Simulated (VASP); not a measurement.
# TiC (I4/mmm) in VASP: a series of runs

The runs below take TiC through single point, with PBE.

Everything below comes from runs of VASP 6.6.1. Logs are shortened: lines on timing, memory, paths and dates and some standing lists are left out, and cuts for length are marked.

### Step 1. The cell of the first run

Symmetry: I4/mmm, No. 139, tetragonal system. Conventional cell: a = 3.064 Å, b = 3.064 Å, c = 4.441 Å, α = 90.00°, β = 90.00°, γ = 90.00°. Within 2.9 Å of Ti (site symmetry 4/mmm) lie 6 C at 2.17 to 2.22 Å. C (site symmetry 4/mmm) has 6 Ti at 2.17 to 2.22 Å within 2.9 Å.

### Step 2. Single point, PBE (strain +0.000 along x and y, +0.025 along z)

INCAR reads:

```
ALGO = Normal
EDIFF = 1E-6
ENCUT = 520
GGA = PE
ISIF = 2
ISMEAR = 0
LASPH = T
LCHARG = F
LREAL = F
LWAVE = F
NBANDS = 15
NELM = 80
PREC = Accurate
SIGMA = 0.15
```

KPOINTS reads:

```
k-points
0
Gamma
  24 24 24
```

POSCAR reads:

```
TiC
1.0
    0.0000000000      2.1664615256      2.2206230637
    2.1664615256      0.0000000000      2.2206230637
    2.1664615256      2.1664615256      0.0000000000
Ti C
1 1
Direct
    0.0000000000      0.0000000000      0.0000000000
    0.5000000000      0.5000000000      0.5000000000
```

Potentials or basis: VASP PAW PBE potentials, release 64 (Ti_sv, C).

Launch:

```console
cat potpaw_PBE.64/Ti_sv/POTCAR potpaw_PBE.64/C/POTCAR > POTCAR
mpirun -np 1 vasp_std > vasp.out
```

OUTCAR:

```text
EDIFF = 1E-6
   ENCUT = 520
   GGA = PE
   ISIF = 2
   ISMEAR = 0
   LASPH = T
   LREAL = F
   NELM = 80
   PREC = Accurate

 ion  position               nearest neighbor table
   1  0.000  0.000  0.000-   2 2.17   2 2.17   2 2.17   2 2.17   2 2.22   2 2.22
   2  0.500  0.500  0.500-   1 2.17   1 2.17   1 2.17   1 2.17   1 2.22   1 2.22

  LATTYP: Found a body centered tetragonal cell.
 ALAT       =     3.0638392719
 C/A-ratio  =     1.4495689014

  Lattice vectors:

 A1 = (  -2.1664615256,   0.0000000000,   2.2206230637)
 A2 = (   2.1664615256,   0.0000000000,   2.2206230637)
 A3 = (   0.0000000000,   2.1664615256,  -2.2206230637)

Analysis of symmetry for initial positions (statically):
=====================================================================
 Subroutine PRICEL returns:
 Original cell was already a primitive cell.

 Routine SETGRP: Setting up the symmetry group for a
 body centered tetragonal supercell.

 Subroutine GETGRP returns: Found 16 space group operations
 (whereof 16 operations were pure point group operations)
 out of a pool of 16 trial point group operations.

The static configuration has the point symmetry D_4h.

Analysis of symmetry for dynamics (positions and initial velocities):
=====================================================================
 Subroutine PRICEL returns:
 Original cell was already a primitive cell.

 Routine SETGRP: Setting up the symmetry group for a
 body centered tetragonal supercell.

 Subroutine GETGRP returns: Found 16 space group operations
 (whereof 16 operations were pure point group operations)
 out of a pool of 16 trial point group operations.

The dynamic configuration has the point symmetry D_4h.

 Subroutine INISYM returns: Found 16 space group operations
 (whereof 16 operations are pure point group operations),
 and found     1 'primitive' translations

----------------------------------------------------------------------------------------

                                     Primitive cell

  volume of cell :      20.8452

  direct lattice vectors                    reciprocal lattice vectors
     0.000000000  2.166461526  2.220623064    -0.230791082  0.230791082  0.225162031
     2.166461526  0.000000000  2.220623064     0.230791082 -0.230791082  0.225162031
     2.166461526  2.166461526  0.000000000     0.230791082  0.230791082 -0.225162031

  length of vectors
     3.102373661  3.102373661  3.063839272     0.396518584  0.396518584  0.396518584

  position of ions in fractional coordinates (direct lattice)
     0.000000000  0.000000000  0.000000000
     0.500000000  0.500000000  0.500000000

  ion indices of the primitive-cell ions
[... 88 lines left out ...]
   EMIN   =  10.00;   EMAX   =-10.00  energy-range for DOS
   EFERMI =   0.00;   METHOD = LEGACY
   ISMEAR =     0;   SIGMA  =   0.15  broadening in eV -4-tet -1-fermi 0-gaus
   EFERMI_NEDOS =   21; number of points for ismear=-14 and -15
   IALGO  =     38    algorithm
   IMIX   =      4    mixing-type and parameters
     AMIX     =   0.40;   BMIX     =  1.00
     AMIX_MAG =   1.60;   BMIX_MAG =  1.00
  volume/ion in A,a.u.               =      10.42        70.34
  Fermi-wavevector in a.u.,A,eV,Ry     =   1.498923  2.832553 30.569150  2.246769
  Thomas-Fermi vector in A             =   2.610619
   LORBIT       =      0    0 simple, 1 ext, 2 COOP (PROOUT), +10 PAW based schemes
   GGA     = PE    functional components
   LHFCALC =     F    Hartree Fock is set to
   AEXX    =    0.0000 exact exchange contribution
   IVDW    =     0    specifies the selected vdW correction
   LEPSILON=     F    determine dielectric tensor
   LRPA    =     F    only Hartree local field effects (RPA)
 non-spin polarized calculation
 Gauss-broadening in eV      SIGMA  =   0.15
  energy-cutoff  :      520.00
  volume of cell :       20.85
 maximum number of plane-waves:       574
   NGX = 11   NGY = 11   NGZ = 11

 number of electron      15.9999998 magnetization

 Free energy of the ion-electron system (eV)
  ---------------------------------------------------
  ext. energy  EPLUGINS =         0.00000000
  ---------------------------------------------------
  free energy    TOTEN  =       -18.69352967 eV

  energy without entropy =      -18.69008135  energy(sigma->0) =      -18.69180551

 E-fermi :   9.1188     XC(G=0): -12.5638

 val. band max:        9.1138301270   @ k =   0.0833   0.0417   0.0000
 cond. band min:       9.1204626044   @ k =  -0.0417   0.0833   0.0417
 fundamental gap:      0.0066324774
 Fermi energy:         9.1187646055

 k-point     1 :       0.0000    0.0000    0.0000
  band No.  band energies     occupation
      1     -47.5477      2.00000
      2     -23.6114      2.00000
      3     -23.5714      2.00000
      4     -23.5714      2.00000
      5      -3.1628      2.00000
      6       9.6826      0.00000
      7       9.8572      0.00000
      8       9.8572      0.00000
      9      10.6682      0.00000
     10      10.7034      0.00000
     11      10.7860      0.00000
     12      10.7860      0.00000
     13      10.8617      0.00000
     14      19.2364      0.00000
[... 401 lines left out ...]
      2     -24.0192      2.00000
      3     -23.6520      2.00000
      4     -23.6093      2.00000
      5      -0.0237      2.00000
      6       3.6843      2.00000
      7       6.3069      2.00000
      8       6.4249      2.00000
      9      11.8240      0.00000
     10      11.8592      0.00000
     11      12.9276      0.00000
     12      16.6771      0.00000
     13      16.8720      0.00000
     14      17.6149      0.00000
     15      23.6662      0.00000

 [... further k-points ...]

------------------------ aborting loop because EDIFF is reached ----------------------------------------

  FORCE on cell =-STRESS in cart. coord.  units (eV):
  Direction    XX          YY          ZZ          XY          YZ          ZX
  --------------------------------------------------------------------------------------
  -------------------------------------------------------------------------------------
  Total       -0.3562044     -0.3562044     -1.4297822      0.0000000      0.0000000      0.0000000
  in kB      -27.3780820    -27.3780820   -109.8939221      0.0000000      0.0000000      0.0000000
  external PRESSURE =     -54.8833620 kB  Pullay stress =       0.0000000 kB

 VOLUME and BASIS-vectors are now :
 -----------------------------------------------------------------------------
  energy-cutoff  :      520.00
  volume of cell :       20.85
      direct lattice vectors                 reciprocal lattice vectors
     0.000000000  2.166461526  2.220623064    -0.230791082  0.230791082  0.225162031
     2.166461526  0.000000000  2.220623064     0.230791082 -0.230791082  0.225162031
     2.166461526  2.166461526  0.000000000     0.230791082  0.230791082 -0.225162031

 POSITION                                       TOTAL-FORCE (eV/Angst)
 -----------------------------------------------------------------------------------
      0.00000      0.00000      0.00000         0.000000      0.000000      0.000000
      2.16646      2.16646      2.22062        -0.000000     -0.000000     -0.000000
 -----------------------------------------------------------------------------------
    total drift:                                0.000000     -0.000000     -0.000000

  FREE ENERGIE OF THE ION-ELECTRON SYSTEM (eV)
  ---------------------------------------------------
  free  energy   TOTEN  =       -18.6935296657 eV

  energy  without entropy=      -18.6900813521  energy(sigma->0) =      -18.69180551
```

Wall time 3 min (1 thread of Intel Xeon Platinum 8259CL at 2.50GHz (Skylake/Cascade Lake), shared host); peak memory 0.43 GiB.

What came out:

```yaml
Free_energy: -18.6935 eV
Pressure: -5.5 GPa
Band_gap_on_the_k_mesh: zero (bands 8 and 9 overlap by 1.22 eV)
```

Levels at points of the mesh, in eV from the Fermi level:
```
           k point  band 4  band 5  band 6  band 7  band 8  band 9  band 10  band 11  band 12  band 13
(0.00, 0.00, 0.00)  -32.69  -12.28    0.56    0.74    0.74    1.55     1.58     1.67     1.67     1.74
(0.50, 0.00, 0.00)  -32.73   -8.92   -5.72   -2.84   -2.80    2.76     2.86     3.96     7.72     8.05
(0.50, 0.50, 0.00)  -32.83  -10.06   -3.58   -1.52    0.06    0.06     2.61     3.37     3.37     5.40
(0.50, 0.00, 0.50)  -32.86  -10.00   -3.33   -1.56   -0.12   -0.12     2.60     3.31     3.47     5.63
```

Caveat: the cell differs from its parent crystal (strain +0.000 along x and y, +0.025 along z); the stress differs along the axes, from -11 to -3 GPa.

### Step 3. Single point, PBE (strain +0.000 along x and y, +0.050 along z)

INCAR reads:

```
SYSTEM = TiC
PREC = Accurate ; ENCUT = 520
EDIFF = 1E-6 ; ISMEAR = 0
SIGMA = 0.15 ; LREAL = .False.
LASPH = .True. ; NELM = 80
ALGO = Normal ; ISIF = 2
LWAVE = .False. ; LCHARG = .False.
GGA = PE ; NBANDS = 15
```

KPOINTS reads:

```
regular mesh
0
Gamma
  24 24 24
  0 0 0
```

POSCAR reads:

```
TiC
1.0
    0.0000000000      2.1664615256      2.2747846019
    2.1664615256      0.0000000000      2.2747846019
    2.1664615256      2.1664615256      0.0000000000
Ti C
1 1
Direct
    0.0000000000      0.0000000000      0.0000000000
    0.5000000000      0.5000000000      0.5000000000
```

Potentials or basis: VASP PAW PBE potentials, release 64 (Ti_sv, C).

Launch:

```console
cat potpaw_PBE.64/Ti_sv/POTCAR potpaw_PBE.64/C/POTCAR > POTCAR
mpirun -np 1 vasp_std > vasp.out
```

Wall time 3 min (1 thread of Intel Xeon Platinum 8259CL at 2.50GHz (Skylake/Cascade Lake), shared host); peak memory 0.44 GiB.

The run converged. Its results:

* Free energy: -18.6456 eV
* Pressure: -9.9 GPa
* Band gap on the k mesh: zero (bands 8 and 9 overlap by 1.33 eV)

Stress tensor (GPa, compression positive):
```
 -5.28   0.00   0.00
  0.00  -5.28   0.00
  0.00   0.00 -19.15
```

Levels at points of the mesh, in eV from the Fermi level:
```tsv
k point	band 6	band 7	band 8	band 9	band 10	band 11
(0.00, 0.00, 0.00)	0.45	0.79	0.79	1.38	1.51	1.66
(0.50, 0.00, 0.00)	-5.62	-2.81	-2.72	2.63	2.82	3.85
(0.50, 0.50, 0.00)	-3.69	-1.43	0.15	0.15	2.53	3.24
(0.50, 0.00, 0.50)	-3.23	-1.50	-0.19	-0.17	2.50	3.12
```

Caveat: the cell differs from its parent crystal (strain +0.000 along x and y, +0.050 along z); the stress differs along the axes, from -19 to -5 GPa.
